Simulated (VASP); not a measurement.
Ta: electric field gradients with PBE

Crystal: Ta.

```
Ta
1.0
    -1.68535    1.66045    1.66045
     1.66045   -1.68535    1.66045
     1.66045    1.66045   -1.68535
Ta
1
Direct
  0.00000 0.00000 0.00000
```

This cell differs from its parent crystal: equal xy, yz and zx shear strains of -1.5 %.

* Program: VASP 6.6.1
* Task: electric field gradients
* Functional: PBE
* Potentials or basis: VASP PAW PBE potentials, release 64 (Ta_pv)
* Cutoff: 520 eV
* k mesh: 16 × 16 × 16
* Occupations: fermi-dirac, width 0.08 eV
* Spin: no spin polarisation
* Dipole correction: no
* Further INCAR settings: ALGO = Normal; EDIFF = 1e-08; NBANDS = 12

```json
{
 "Pressure": "0.2 GPa",
 "Band gap on the k mesh": "zero (an odd number of electrons rules out a gap without spin polarisation)",
 "Largest electric field gradient by atom": "Ta +29.5 V/Å²"
}
```

Stress tensor (GPa, compression positive):
```
0.18 1.00 1.00
1.00 0.18 1.00
1.00 1.00 0.18
```

Levels at points of the mesh, in eV from the Fermi level:
| k point | band 3 | band 4 | band 5 | band 6 | band 7 | band 8 | band 9 | band 10 |
| --- | --- | --- | --- | --- | --- | --- | --- | --- |
| (0.00, 0.00, 0.00) | -33.09 | -7.85 | 0.49 | 0.84 | 0.84 | 3.97 | 3.97 | 14.66 |
| (0.50, 0.00, 0.00) | -33.16 | -4.28 | -1.46 | 1.63 | 3.73 | 4.71 | 7.71 | 11.68 |
| (0.50, 0.50, 0.00) | -33.12 | -4.32 | -1.53 | 1.40 | 3.93 | 4.95 | 7.54 | 11.28 |
| (0.50, 0.50, 0.50) | -33.89 | -3.70 | -3.70 | 6.55 | 6.55 | 7.01 | 8.43 | 8.43 |

Electric field gradients, principal values (V/Å²):
| atom | least | middle | greatest (by size) |
| --- | --- | --- | --- |
| 1 Ta | -14.771 | -14.771 | 29.541 |

Wall time 97 s on 1 thread of Intel Xeon 8259CL (shared host), peak memory 0.21 GiB.

Caveat: the cell differs from its parent crystal (equal xy, yz and zx shear strains of -1.5 %); without QUAD_EFG the Cq values of the log hold for a quadrupole moment of 1 mb, not for the nuclei; spin-orbit coupling is left out, which moves the levels of the heavy elements.
